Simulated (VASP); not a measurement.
Mg4S4: relaxation of the atoms with PBE

Mg4S4, in a box:

```
Mg S
1.0
    11.10000    0.00000    0.00000
     0.00000   11.40000    0.00000
     0.00000    0.00000   11.70000
Mg S
4 4
Direct
  0.38424 0.38053 0.37881
  0.37844 0.60520 0.60987
  0.63590 0.39055 0.60725
  0.62344 0.61074 0.40326
  0.61165 0.37487 0.38224
  0.60895 0.62095 0.61116
  0.38559 0.40378 0.60918
  0.37314 0.61683 0.38558
```

| Item | Value |
| --- | --- |
| Program | VASP 6.6.1 |
| Task | relaxation of the atoms |
| Functional | PBE |
| Potentials or basis | VASP PAW PBE potentials, release 64 (Mg, S) |
| Cutoff | 450 eV |
| k mesh | 1 × 1 × 1 |
| Occupations | gaussian, width 0.05 eV |
| Spin | no spin polarisation |
| Dipole correction | no |
| Second try | timeout |
| Further INCAR settings | ALGO = Normal; EDIFF = 1e-07; IBRION = 2; EDIFFG = -0.03; NSW = 60 |

```yaml
Energy_gained_by_relaxing: 474.5 meV/atom
Ionic_steps: 10
Largest_force_after_relaxing: 0.025 eV/Å
Gap_between_the_frontier_levels: 2.92 eV
```

Forces on the atoms (eV/Å):
```
Mg   0.009  0.000  0.001
Mg  -0.002  0.004 -0.008
Mg  -0.012 -0.004 -0.004
Mg  -0.014 -0.005  0.001
S    0.011  0.000 -0.003
S    0.022  0.008  0.008
S   -0.008 -0.002  0.001
S   -0.007 -0.001  0.005
```

Step by step:
```
step  energy change (eV)  largest force (eV/Å)  pressure (GPa)
   1              0.0000                3.1009           -0.83
   2             -1.5933                2.6608           -0.65
   3             -3.5907                1.0316            0.08
   4             -3.7506                0.4312            0.01
   5             -3.7547                0.4777            0.00
   6             -3.7828                0.2057           -0.02
   7             -3.7876                0.1542           -0.03
   8             -3.7941                0.0851           -0.01
   9             -3.7951                0.0715            0.00
  10             -3.7959                0.0251           -0.01
```

Final structure:
```yaml
crystal:
  lattice:
    - [11.10000, 0.00000, 0.00000]
    - [0.00000, 11.40000, 0.00000]
    - [0.00000, 0.00000, 11.70000]
  atoms:
    - { symbol: Mg, position: [0.40773, 0.40832, 0.41066] }
    - { symbol: Mg, position: [0.40598, 0.59062, 0.58632] }
    - { symbol: Mg, position: [0.59456, 0.41126, 0.58730] }
    - { symbol: Mg, position: [0.59253, 0.59155, 0.40942] }
    - { symbol: S, position: [0.62321, 0.38205, 0.38326] }
    - { symbol: S, position: [0.62070, 0.62124, 0.61344] }
    - { symbol: S, position: [0.37963, 0.38101, 0.61506] }
    - { symbol: S, position: [0.37699, 0.61741, 0.38187] }
```

Levels at points of the mesh, in eV from the valence-band top:
| k point | band 14 | band 15 | band 16 | band 17 | band 18 | band 19 |
| --- | --- | --- | --- | --- | --- | --- |
| (0.00, 0.00, 0.00) | 0.00 | 0.00 | 0.00 | 2.92 | 4.00 | 4.01 |

It took 5.7 min on 8 MPI ranks on Intel(R) Xeon(R) Platinum 8259CL CPU @ 2.50GHz (Skylake/Cascade Lake), with other jobs on the host, peak memory 0.3 GiB a rank.
